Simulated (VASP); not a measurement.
# Si (P6_3/mmc) in VASP: notebook, part 3 of 3

VASP 6.6.1. The steps go on from the part before.

**4. Elastic constants, PBE**

This run uses another cell than the first one, of 18.49 Å³/atom.

Input file INCAR:

```
SYSTEM = Si
ALGO     = Normal         ! electronic algorithm
EDIFF    = 1E-8           ! SCF threshold, eV
ENCUT    = 600            ! plane-wave cutoff, eV
GGA      = PE             ! functional
IBRION   = 6              ! ionic algorithm
ISIF     = 3              ! what is computed and relaxed
ISMEAR   = 0              ! smearing method
LASPH    = .True.         ! aspherical terms in the spheres
LCHARG   = .True.         ! write CHGCAR
LREAL    = .False.        ! projectors in reciprocal space
LWAVE    = .False.        ! write WAVECAR
NELM     = 80             ! most SCF steps
NFREE    = 2            
NSW      = 1              ! ionic steps
POTIM    = 0.015          ! step
PREC     = Accurate       ! precision mode
SIGMA    = 0.01           ! smearing width, eV
```

Input file KPOINTS:

```
k-points
0
Gamma
  12 12 6
  0 0 0
```

Input file POSCAR:

```
Si
1.0
    3.7219058585      0.0000000000      0.0000000000
   -1.8609529293      3.2232650240      0.0000000000
    0.0000000000      0.0000000000      6.1663849445
Si
4
Direct
    0.3333333333      0.6666666667      0.0633710166
    0.6666666667      0.3333333333      0.5633710166
    0.3333333333      0.6666666667      0.4366289834
    0.6666666667      0.3333333333      0.9366289834
```

Potentials or basis: VASP PAW PBE potentials, release 64 (Si).

Launch:

```sh
cat potpaw_PBE.64/Si/POTCAR > POTCAR
mpirun -np 1 vasp_std > vasp.out
```

OUTCAR:

```text
SYSTEM = Si
   EDIFF = 1E-8
   ENCUT = 600
   GGA = PE
   IBRION = 6
   ISIF = 3
   ISMEAR = 0
   LASPH = .True.
   LREAL = .False.
   NELM = 80
   NFREE = 2
   NSW = 1
   POTIM = 0.015
   PREC = Accurate

 ion  position               nearest neighbor table
   1  0.333  0.667  0.063-   4 2.29   4 2.29   4 2.29   3 2.30
   2  0.667  0.333  0.563-   3 2.29   3 2.29   3 2.29   4 2.30
   3  0.333  0.667  0.437-   2 2.29   2 2.29   2 2.29   1 2.30
   4  0.667  0.333  0.937-   1 2.29   1 2.29   1 2.29   2 2.30

  LATTYP: Found a hexagonal cell.
 ALAT       =     3.7219058585
 C/A-ratio  =     1.6567815466

  Lattice vectors:

 A1 = (   3.7219058585,   0.0000000000,   0.0000000000)
 A2 = (  -1.8609529293,   3.2232650240,   0.0000000000)
 A3 = (   0.0000000000,   0.0000000000,   6.1663849445)

Analysis of symmetry for initial positions (statically):
=====================================================================
 Subroutine PRICEL returns:
 Original cell was already a primitive cell.

 Routine SETGRP: Setting up the symmetry group for a
 hexagonal supercell.

 Subroutine GETGRP returns: Found 24 space group operations
 (whereof 12 operations were pure point group operations)
 out of a pool of 24 trial point group operations.

The static configuration has the point symmetry D_3d.
 The point group associated with its full space group is D_6h.

Analysis of symmetry for dynamics (positions and initial velocities):
=====================================================================
 Subroutine PRICEL returns:
 Original cell was already a primitive cell.

 Routine SETGRP: Setting up the symmetry group for a
 hexagonal supercell.

 Subroutine GETGRP returns: Found 24 space group operations
 (whereof 12 operations were pure point group operations)
 out of a pool of 24 trial point group operations.

The dynamic configuration has the point symmetry D_3d.
 The point group associated with its full space group is D_6h.

 Subroutine INISYM returns: Found 24 space group operations
 (whereof 12 operations are pure point group operations),
 and found     1 'primitive' translations

----------------------------------------------------------------------------------------

                                     Primitive cell

  volume of cell :      73.9762

  direct lattice vectors                    reciprocal lattice vectors
     3.721905858  0.000000000  0.000000000     0.268679552  0.155122212  0.000000000
    -1.860952929  3.223265024  0.000000000     0.000000000  0.310244424  0.000000000
     0.000000000  0.000000000  6.166384944     0.000000000  0.000000000  0.162169571

  length of vectors
     3.721905858  3.721905859  6.166384944     0.310244424  0.310244424  0.162169571
[... 342 lines left out ...]
 Fermi energy:         6.9934979322

 k-point     1 :       0.0000    0.0000    0.0000
  band No.  band energies     occupation
      1      -5.8816      2.00000
      2      -3.4008      2.00000
      3      -0.7110      2.00000
      4       5.3141      2.00000
      5       5.3141      2.00000
      6       6.5633      2.00000
      7       6.9490      2.00000
      8       6.9490      2.00000
      9       8.2308      0.00000
     10       8.9118      0.00000
     11       8.9118      0.00000
     12       9.3258      0.00000
[... 331 lines left out ...]
 k-point    24 :       0.3333    0.0000    0.1667
  band No.  band energies     occupation
      1      -4.4486      2.00000
      2      -2.4413      2.00000
      3      -0.3238      2.00000
      4       1.8697      2.00000
      5       2.1129      2.00000
      6       4.0137      2.00000
      7       4.9419      2.00000
      8       5.4823      2.00000
      9       7.5668      0.00000
     10       8.9617      0.00000
     11       9.4600      0.00000
     12      10.5104      0.00000

 [... further k-points ...]

------------------------ aborting loop because EDIFF is reached ----------------------------------------

  FORCE on cell =-STRESS in cart. coord.  units (eV):
  Direction    XX          YY          ZZ          XY          YZ          ZX
  --------------------------------------------------------------------------------------
  -------------------------------------------------------------------------------------
  Total        5.1577569      5.1577569      4.8136804     -0.0000000      0.0000000     -0.0000000
  in kB      111.7067496    111.7067496    104.2547387     -0.0000000      0.0000000     -0.0000000
  external PRESSURE =     109.2227460 kB  Pullay stress =       0.0000000 kB
[... 19 lines left out ...]
  FREE ENERGIE OF THE ION-ELECTRON SYSTEM (eV)
  ---------------------------------------------------
  free  energy   TOTEN  =       -21.4123383794 eV

  energy  without entropy=      -21.4123383794  energy(sigma->0) =      -21.41233838

 INTERNAL STRAIN TENSORS FROM STRAINED CELLS
 ============================================

 INTERNAL STRAIN TENSOR FOR ION    1 for displacements in x,y,z  (eV/Angst):
          X           Y           Z          XY          YZ          ZX
  --------------------------------------------------------------------------------
  x     0.00000    -0.00000    -0.00000   -11.32141     0.00000    -9.08410
  y   -11.33795    11.35448    -0.00000    -0.00005    -9.07933    -0.00004
  z    -8.20650    -8.21215    14.89822    -0.00018    -0.00395     0.00000

 INTERNAL STRAIN TENSORS FROM DISPLACED ATOMS
 ============================================

 INTERNAL STRAIN TENSOR FOR ION    1 for displacements in x,y,z  (eV/Angst):
          X           Y           Z          XY          YZ          ZX
  --------------------------------------------------------------------------------
  x     0.00000    -0.00000     0.00000   -11.32486     0.00000    -9.08527
  y   -11.32486    11.32486     0.00000    -0.00000    -9.08527     0.00000
  z    -8.18795    -8.18795    14.83870     0.00000     0.00000    -0.00000

 INTERNAL STRAIN TENSOR FOR ION    4 for displacements in x,y,z  (eV/Angst):
          X           Y           Z          XY          YZ          ZX
  --------------------------------------------------------------------------------
  x    -0.00000     0.00000    -0.00000    11.32486    -0.00000     9.08527
  y    11.32486   -11.32486     0.00000     0.00000     9.08527    -0.00000
  z     8.18795     8.18795   -14.83870    -0.00000    -0.00000     0.00000

 Eigenvectors and eigenvalues of the dynamical matrix
 ----------------------------------------------------

   1 f  =   16.484724 THz   103.576575 2PiTHz  549.871202 cm-1    68.175309 meV
             X         Y         Z           dx          dy          dz
     -0.000000  2.148843  0.390770    -0.000000   -0.000000    0.500000
      1.860953  1.074422  3.473963    -0.000000   -0.000000    0.500000
     -0.000000  2.148843  2.692422     0.000000    0.000000   -0.500000
      1.860953  1.074422  5.775615     0.000000    0.000000   -0.500000
[... 64 lines left out ...]
  11 f  =    0.000000 THz     0.000001 2PiTHz    0.000006 cm-1     0.000001 meV
             X         Y         Z           dx          dy          dz
     -0.000000  2.148843  0.390770    -0.250349    0.432515   -0.015995
      1.860953  1.074422  3.473963    -0.250349    0.432515   -0.015995
     -0.000000  2.148843  2.692422    -0.250349    0.432515   -0.015995
      1.860953  1.074422  5.775615    -0.250349    0.432515   -0.015995

  12 f/i=    0.000000 THz     0.000003 2PiTHz    0.000014 cm-1     0.000002 meV
             X         Y         Z           dx          dy          dz
     -0.000000  2.148843  0.390770    -0.026984    0.002845    0.499263
      1.860953  1.074422  3.473963    -0.026984    0.002845    0.499263
     -0.000000  2.148843  2.692422    -0.026984    0.002845    0.499263
      1.860953  1.074422  5.775615    -0.026984    0.002845    0.499263

--------------------------------------------------------------------------------------------------------

 ELASTIC MODULI CONTR FROM IONIC RELAXATION (kBar)
 Direction    XX          YY          ZZ          XY          YZ          ZX
 --------------------------------------------------------------------------------
 XX        -556.2014    184.2188    337.0648      0.0000     -0.0000      0.0000
 YY         184.2188   -556.2014    337.0648      0.0000      0.0000     -0.0000
 ZZ         337.0648    337.0648   -610.8493     -0.0000      0.0000     -0.0000
 XY           0.0000      0.0000     -0.0000   -370.2101     -0.0000     -0.0000
 YZ          -0.0000      0.0000      0.0000     -0.0000   -230.9412      0.0000
 ZX          -0.0000      0.0000     -0.0000     -0.0000      0.0000   -230.9412
 --------------------------------------------------------------------------------

 TOTAL ELASTIC MODULI (kBar)
 Direction    XX          YY          ZZ          XY          YZ          ZX
 --------------------------------------------------------------------------------
 XX        2183.6702    790.5182    618.8299     -0.0000     -0.0000      0.0000
 YY         790.5182   2183.6702    618.8299     -0.0000      0.0000     -0.0000
 ZZ         618.8299    618.8299   2534.3704     -0.0000      0.0000     -0.0000
 XY          -0.0000     -0.0000     -0.0000    696.5760     -0.0000     -0.0000
 YZ          -0.0000      0.0000      0.0000     -0.0000    462.8782     -0.0000
 ZX          -0.0000      0.0000     -0.0000     -0.0000     -0.0000    462.8782
 --------------------------------------------------------------------------------
```

It took 39 min on 1 thread of Intel Xeon Platinum 8375C at 2.90GHz (Ice Lake), shared host; peak memory 0.72 GiB.

Results:

```
Voigt bulk modulus            : 133 GPa
Highest phonon frequency at Γ : 550 cm⁻¹
```

Phonon frequencies in cm⁻¹ (negative: imaginary):
```csv
q point,frequencies
"(0.000, 0.000, 0.000)",0 0 0 74 74 385 469 539 539 548 548 550
```

Elastic tensor in Voigt notation (GPa, in the Cartesian axes of the cell as first typed):
```
229  90  73   0   0   0
 90 229  73   0   0   0
 73  73 264   0   0   0
  0   0   0  46   0   0
  0   0   0   0  46   0
  0   0   0   0   0  70
```

Clamped-ion elastic tensor (GPa):
```
285  72  39   0   0   0
 72 285  39   0   0   0
 39  39 325   0   0   0
  0   0   0  69   0   0
  0   0   0   0  69   0
  0   0   0   0   0 107
```

Note on the elastic constants: the cell is under a pressure of 10.9 GPa, the mean of the first three numbers on OUTCAR's first "in kB" line. That line isn't among those quoted here. VASP's IBRION = 6 tables leave the pressure out of the nine constants of the upper-left block (C11, C12, …, C33). This is a convention, and it matters only for a stressed cell: the moduli and the test of stability need the slopes of stress against strain, which include it. So 10.9 GPa was added to those nine, and the others, such as C44, are unchanged. That makes C11 229 GPa in place of 218, and the Voigt bulk modulus 133 GPa in place of 122. The table in the OUTCAR excerpt is as VASP printed it.

Caveat: the cell is under stress, which shifts elastic constants.

**5. Elastic constants, PBE**

This run uses another cell than the first one, of 19.44 Å³/atom.

Input file INCAR:

```
PREC     = Accurate       # precision mode
ENCUT    = 600            # plane-wave cutoff, eV
EDIFF    = 1E-8           # SCF threshold, eV
ISMEAR   = 0              # smearing method
SIGMA    = 0.01           # smearing width, eV
LREAL    = False          # projectors in reciprocal space
LASPH    = True           # aspherical terms in the spheres
NELM     = 80             # most SCF steps
ALGO     = Normal         # electronic algorithm
ISIF     = 3              # what is computed and relaxed
LWAVE    = False          # write WAVECAR
LCHARG   = True           # write CHGCAR
GGA      = PE             # functional
IBRION   = 6              # ionic algorithm
NFREE    = 2            
POTIM    = 0.015          # step
NSW      = 1              # ionic steps
```

Input file KPOINTS:

```
Automatic mesh
0
Gamma
  12 12 6
```

Input file POSCAR:

```
Si
1.0
    3.7858288207      0.0000000000      0.0000000000
   -1.8929144104      3.2786239331      0.0000000000
    0.0000000000      0.0000000000      6.2635816136
Si
4
Direct
    0.3333333333      0.6666666667      0.0631346866
    0.6666666667      0.3333333333      0.5631346866
    0.3333333333      0.6666666667      0.4368653134
    0.6666666667      0.3333333333      0.9368653134
```

Launch:

```sh
cat potpaw_PBE.64/Si/POTCAR > POTCAR
mpirun -np 1 vasp_std > vasp.out
```

Wall time 44 min (1 thread of Oxide Virtual Turin-like, shared host); peak memory 0.7 GiB.

It converged, with:

```
Voigt bulk modulus            : 109 GPa
Highest phonon frequency at Γ : 523 cm⁻¹
```

Phonon frequencies in cm⁻¹ (negative: imaginary):
```
              q point                              frequencies
(0.000, 0.000, 0.000)  0 0 0 91 91 378 435 509 509 522 522 523
```

Elastic tensor in Voigt notation (GPa, in the Cartesian axes of the cell as first typed):
```
205  68  51   0   0   0
 68 205  51   0   0   0
 51  51 235   0   0   0
  0   0   0  48   0   0
  0   0   0   0  48   0
  0   0   0   0   0  69
```

Clamped-ion elastic tensor (GPa):
```
245  54  27   0   0   0
 54 245  27   0   0   0
 27  27 277   0   0   0
  0   0   0  65   0   0
  0   0   0   0  65   0
  0   0   0   0   0  96
```

Note on the elastic constants: here the cell is under a pressure of 4.9 GPa, so 4.9 GPa was added to the nine constants of the upper-left block (C11, C12, …, C33). That makes C11 205 GPa in place of 200, and the Voigt bulk modulus 109 GPa in place of 105.

Caveat: the cell is under stress, which shifts elastic constants.
